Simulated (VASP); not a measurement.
# Cu3B: single point with PBE

The system is Cu3B.

```
CELL_PARAMETERS angstrom
2.58534 0.00000 0.00000
-1.29267 2.23897 0.00000
0.00000 0.00000 7.31178
ATOMIC_POSITIONS crystal
Cu 0.66667 0.33333 0.50000
Cu 0.33333 0.66667 0.20764
Cu 0.33333 0.66667 0.79236
B 0.66667 0.33333 0.00000
```

The cell was generated, and may not be a known phase.

```json
{
 "Program": "VASP 6.6.1",
 "Task": "single point",
 "Functional": "PBE",
 "Potentials or basis": "VASP PAW PBE potentials, release 64 (Cu_sv_GW, B)",
 "Cutoff": "820 eV",
 "k mesh": "9 × 9 × 3",
 "Occupations": "gaussian, width 0.2 eV",
 "Spin": "no spin polarisation",
 "Dipole correction": "no",
 "Further INCAR settings": "ALGO = Normal; EDIFF = 1e-06; NBANDS = 38"
}
```

```json
{
 "Pressure": "-1.5 GPa",
 "Largest force": "0.021 eV/Å",
 "Band gap on the k mesh": "zero (bands 30 and 31 overlap by 2.25 eV)"
}
```

Forces in eV/Å, atoms in the order of the input:
```
Cu   0.000  0.000  0.000
Cu   0.000  0.000 -0.021
Cu   0.000  0.000  0.021
B    0.000  0.000  0.000
```

Stress tensor (GPa, compression positive):
```
-1.36  0.00  0.00
 0.00 -1.36  0.00
 0.00  0.00 -1.73
```

Levels at points of the mesh, in eV from the Fermi level:
```tsv
k point	band 27	band 28	band 29	band 30	band 31	band 32	band 33	band 34
(0.00, 0.00, 0.00)	-2.68	-2.68	-1.96	-1.96	-1.07	4.45	7.22	7.22
```

Run time: 110 s on 1 thread of Intel(R) Xeon(R) Platinum 8259CL CPU @ 2.50GHz (Skylake/Cascade Lake), on a shared host, peak memory 0.23 GiB.
